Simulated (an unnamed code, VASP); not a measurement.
HgSe: VASP beside the unnamed code

```
Hg Se
1.0
     0.00000    3.03900    3.03900
     3.03900    0.00000    3.03900
     3.03900    3.03900    0.00000
Hg Se
1 1
Direct
  0.00000 0.00000 0.00000
  0.75000 0.75000 0.75000
```

Alike in both runs: task relaxation of cell and atoms; functional BLYP; k mesh 8 × 8 × 8; occupations fermi-dirac, width 0.05 eV; no spin polarisation.

|  | VASP | unnamed code |
| --- | --- | --- |
| version | VASP 6.6.1 | unnamed code |
| potentials or method | VASP PAW PBE potentials, release 64 (Hg, Se), cutoff 500 eV | all-electron LAPW, scalar-relativistic |

The unnamed code gave:

* relaxed volume (Å³/atom): 33.03
* relaxed cell length with the largest relative difference (Å): 4.538

Q: What did VASP give for the same quantities?

A: Relaxed volume (Å³/atom): 33.30; relaxed cell length with the largest relative difference (Å): 4.550.

VASP's potentials were made for PBE, not for BLYP. The unnamed code ran all-electron here, and VASP with PAW potentials.

Neither program's run includes spin-orbit coupling. Noted on VASP's run: the volume moved by over 15 %. Noted on the unnamed code's run: the volume moved by over 15 %.

Cost of the runs:

- unnamed code: 50 s of wall time on 1 thread of an Intel Xeon Platinum 8488C (Sapphire Rapids), started by `dft run input.yaml --threads 1 --pin off --max-ram 3072MiB --backend cpu --events-out ev --progress --plain --runs-dir out`.

Each time is that of a single run on a host shared with other jobs, which can slow it. The unnamed code's time covers its whole relaxation, of 5 steps. The unnamed code was a development build. These times show the scale of the cost.
